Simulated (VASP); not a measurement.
A run of VASP 6.6.1:

INCAR

```
SYSTEM = GePt
ALGO = Fast ; EDIFF = 1E-6
ENCUT = 520 ; GGA = PE
ISIF = 2 ; ISMEAR = 0
KPAR = 4 ; LASPH = .TRUE.
LCHARG = .TRUE. ; LREAL = .FALSE.
LVHAR = .TRUE. ; LWAVE = .FALSE.
NBANDS = 58 ; NELM = 100
PREC = Accurate ; SIGMA = 0.03
```

KPOINTS

```
k-points
0
G
  10 14 8
  0 0 0
```

Contents of POSCAR:

```
GePt
1.0
    5.8257747573      0.0000000000      0.0000000000
    0.0000000000      3.7489623776      0.0000000000
    0.0000000000      0.0000000000      6.1820977189
Ge Pt
4 4
Direct
    0.1865102515      0.2500000000      0.5879966453
    0.3134897485      0.7500000000      0.0879966453
    0.6865102515      0.2500000000      0.9120033547
    0.8134897485      0.7500000000      0.4120033547
    0.9976804076      0.2500000000      0.1925617838
    0.5023195924      0.7500000000      0.6925617838
    0.4976804076      0.2500000000      0.3074382162
    0.0023195924      0.7500000000      0.8074382162
```

Potentials or basis: VASP PAW PBE potentials, release 64 (Ge_d, Pt).

The run is started by

```console
$ cat potpaw_PBE.64/Ge_d/POTCAR potpaw_PBE.64/Pt/POTCAR > POTCAR
$ mpirun -np 4 vasp_std > vasp.out
```

Hardware: 4 MPI ranks on Oxide Virtual Turin-like Processor, with other jobs on the host.

Q: Estimate the wall time of this run.

A: Run time: 10 min on 4 MPI ranks on Oxide Virtual Turin-like Processor, with other jobs on the host, peak memory 1.2 GiB a rank. Counts: scf iterations 16, k points 240.
